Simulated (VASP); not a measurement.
**MoSeS: single point with PBE**

MoSeS, a slab with vacuum:

```xyz
3
Lattice="3.2525 0.0000 0.0000 -1.6263 2.8168 0.0000 0.0000 0.0000 30.2914" Properties=species:S:1:pos:R:3 pbc="T T T"
Mo    0.0000    0.0000    9.0759
S     0.0000    1.8779   10.5880
Se    1.6263    0.9389    7.3361
```

```yaml
Program: VASP 6.6.1
Task: single point
Functional: PBE
Potentials_or_basis: VASP PAW PBE potentials, release 64 (Mo_sv, S, Se)
Cutoff: 400 eV
k_mesh: 9 × 9 × 1
Occupations: fermi-dirac, width 0.02 eV
Spin: no spin polarisation
Dipole_correction: yes
Further_INCAR_settings: ALGO = Normal; EDIFF = 1e-06; NBANDS = 20; NELMDL = -8
```

```yaml
Largest_force: 0.359 eV/Å
Band_gap_on_the_k_mesh: zero (bands 13 and 14 overlap by 0.19 eV)
```

Forces on the atoms (eV/Å):
```
Mo   0.000  0.000  0.078
S    0.000  0.000  0.281
Se   0.000  0.000 -0.359
```

Levels at points of the mesh, in eV from the Fermi level:
| k point | band 9 | band 10 | band 11 | band 12 | band 13 | band 14 | band 15 | band 16 | band 17 | band 18 |
| --- | --- | --- | --- | --- | --- | --- | --- | --- | --- | --- |
| (0.00, 0.00, 0.00) | -3.80 | -3.15 | -0.99 | -0.99 | -0.94 | 0.03 | 0.03 | 3.17 | 3.17 | 3.84 |

It took 85 s on 1 thread of Intel(R) Xeon(R) Processor (Emerald Rapids) (shared host), peak memory 0.34 GiB.
